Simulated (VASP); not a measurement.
Li3Zr8N12 (a cell with a defect): single point with PBE+D3(BJ)

Li3Zr8N12 (a cell with a defect):

```
Li Zr N
1.0
     5.70615   -3.30443    0.00000
     5.70615    3.30443    0.00000
     0.00000    0.00000    8.79721
Li Zr N
3 8 12
Direct
  0.68424 0.38536 0.12214
  0.37483 0.62877 0.86547
  0.59153 0.36429 0.61700
  0.97297 0.33700 0.38734
  0.68891 0.01500 0.36541
  0.03993 0.63122 0.11154
  0.32949 0.98022 0.13489
  0.99286 0.32221 0.87271
  0.65043 0.02863 0.89084
  0.03332 0.66208 0.62672
  0.37366 0.95630 0.60483
  0.02539 0.32311 0.12401
  0.69403 0.94036 0.12463
  0.97873 0.63504 0.39613
  0.36585 0.99928 0.37355
  0.29503 0.69434 0.09180
  0.68023 0.34759 0.38874
  0.07982 0.32374 0.63248
  0.71082 0.96953 0.62375
  0.95153 0.66458 0.85716
  0.35634 0.02040 0.87226
  0.33536 0.68365 0.64703
  0.70666 0.30369 0.86375
```

```yaml
Program: VASP 6.6.1
Task: single point
Functional: PBE
Dispersion: D3(BJ)
Potentials_or_basis: VASP PAW PBE potentials, release 64 (Li_sv, Zr_sv, N)
Cutoff: 520 eV
k_mesh: 2 × 2 × 1
Occupations: fermi-dirac, width 0.05 eV
Spin: no spin polarisation
```

| Property | Result |
| --- | --- |
| Largest force | 3.543 eV/Å |
| Band gap on the k mesh | zero (an odd number of electrons rules out a gap without spin polarisation) |
| Dispersion energy per atom | -0.270 eV |

Forces in eV/Å, atoms in the order of the input:
```
Li  -0.523  0.520  0.103
Li   0.337 -0.115  0.305
Li   0.192 -0.445  0.097
Zr   1.838 -1.804  0.520
Zr  -0.179  0.729  1.008
Zr   0.330  2.436  0.806
Zr  -0.964 -1.129 -0.684
Zr   0.640 -0.058 -1.981
Zr   1.305 -2.052 -1.855
Zr   1.284 -0.410  0.298
Zr   0.575  0.803  2.157
N   -0.585 -1.339  0.326
N   -0.046 -0.069  0.802
N    0.962  1.934 -2.808
N    1.592  0.594 -0.974
N    1.598 -0.738  0.237
N   -3.086 -0.336 -0.668
N   -1.423 -1.527 -0.851
N   -1.093  1.301 -0.865
N   -0.606 -0.568  2.881
N   -0.619  1.016  0.745
N   -0.750  0.307 -0.162
N   -0.779  0.951  0.561
```

Levels at points of the mesh, in eV from the Fermi level:
```csv
k point,band 79,band 80,band 81,band 82,band 83,band 84,band 85,band 86,band 87,band 88
"(0.00, 0.00, 0.00)",-0.28,-0.22,-0.21,-0.02,0.14,1.01,1.78,2.24,2.64,2.90
"(0.50, 0.00, 0.00)",-0.63,-0.50,-0.35,-0.21,-0.09,2.10,2.49,2.95,3.26,3.35
"(0.00, 0.50, 0.00)",-0.70,-0.57,-0.37,-0.19,-0.03,2.01,2.48,2.77,3.15,3.40
"(0.50, 0.50, 0.00)",-0.61,-0.58,-0.37,-0.31,-0.11,1.29,2.75,3.19,3.25,3.53
```

It took 4.1 min on 1 thread of Intel(R) Xeon(R) 6975P-C (Granite Rapids), with other jobs on the host, peak memory 0.44 GiB.

Caveat: the k points lie up to 0.71 Å⁻¹ apart, too coarse for converged energies and pressures of a metal; an odd number of electrons without spin polarisation forces a metal; a magnetic or distorted state may lie lower.
